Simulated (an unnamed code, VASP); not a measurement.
**CaC in VASP and in the unnamed code**

```
CELL_PARAMETERS angstrom
3.11987 0.00000 0.00000
0.00000 3.11987 0.00000
0.00000 0.00000 3.11987
ATOMIC_POSITIONS crystal
Ca 0.00000 0.00000 0.00000
C 0.50000 0.50000 0.50000
```

Alike in both runs: functional PBE; k mesh 18 × 18 × 18; occupations gaussian, width 0.1 eV; no spin polarisation.

The unnamed code relaxed the structure, and its values are those at the end. VASP's run is a single point on that final structure, the one shown.

|  | VASP | unnamed code |
| --- | --- | --- |
| version | VASP 6.6.1 | unnamed code |
| potentials or method | VASP PAW PBE potentials, release 64 (Ca_sv, C) | scalar-relativistic, plane waves, PAW |
| plane-wave cutoff (eV) | 520 | 420 |
| valence electrons in the cell | 14 | 14 |

|  | VASP | unnamed code | unnamed code less VASP |
| --- | --- | --- | --- |
| gap on the k mesh at the Fermi level (eV) | none | none | - |
| pressure (GPa) | 0.4 | 0.0 | -0.35 |

A gap of «none» marks a metal or a gap that the smearing closes.

How long it took:

|  | VASP | unnamed code |
| --- | --- | --- |
| wall time | not given | 6.5 s |
| run on | 1 core | 1 thread |
| processor | Intel Xeon 8259CL | AMD EPYC 9R45 (Zen 5) |
| launch command | `mpirun -np 1 vasp_std > vasp.out` | `dft run input.yaml --threads 1 --pin off --max-ram 2048MiB --backend cpu --events-out ev --progress --plain --runs-dir out` |

Each time is that of a single run on a host shared with other jobs, which can slow it. The unnamed code's time covers its whole relaxation, of 4 steps. The unnamed code was a development build. These times show the scale of the cost.
